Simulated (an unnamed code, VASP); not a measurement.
# One calculation of AlAu2, two programs

```
Al Au
1.0
    -1.65232    1.65232    4.44415
     1.65232   -1.65232    4.44415
     1.65232    1.65232   -4.44415
Al Au
1 2
Direct
  0.00000 0.00000 0.00000
  0.65704 0.65704 0.00000
  0.34296 0.34296 0.00000
```

Alike in both runs: task single point; functional LDA; k mesh 16 × 16 × 16; occupations gaussian, width 0.15 eV; no spin polarisation.

```csv
,VASP,unnamed code
version,VASP 6.6.1,unnamed code
potentials or method,"VASP PAW LDA potentials, release 64 (Al, Au)","scalar-relativistic, plane waves, PAW"
plane-wave cutoff (eV),520,420
valence electrons in the cell,25,41
```

VASP gave:

| Property | Result |
| --- | --- |
| gap on the k mesh at the Fermi level (eV) | none |
| pressure (GPa) | -4.2 |
| traceless stress, the component that is largest in VASP (GPa) | -1.87 |
| rms of the force components (eV/Å) | 0.106 |

Q: Which values does the unnamed code return?

A: gap on the k mesh at the Fermi level (eV): none; pressure (GPa): -4.5; traceless stress, the component that is largest in VASP (GPa): -1.97; rms of the force components (eV/Å): 0.113.

LDA's correlation is that of Perdew and Zunger in VASP and of Perdew and Wang (1992) in the unnamed code. Atom by atom the forces differ by 0.006 eV/Å (rms over components). A gap of «none» marks a metal or a gap that the smearing closes. VASP's potentials hold 25 valence electrons a cell and the unnamed code's 41, so a difference there can come from the potentials and not from the codes.

Neither program's run includes spin-orbit coupling.

Cost of the runs:

- unnamed code: 9.3 s of wall time on 2 threads of an Arm Neoverse V1, started by `dft run input.yaml --threads 2 --pin off --max-ram 4096MiB --backend cpu --events-out ev --progress --plain --runs-dir out`.

Each run was timed once on a shared host, so it is rough. A run may also have computed things that aren't shown. The unnamed code was a development build.
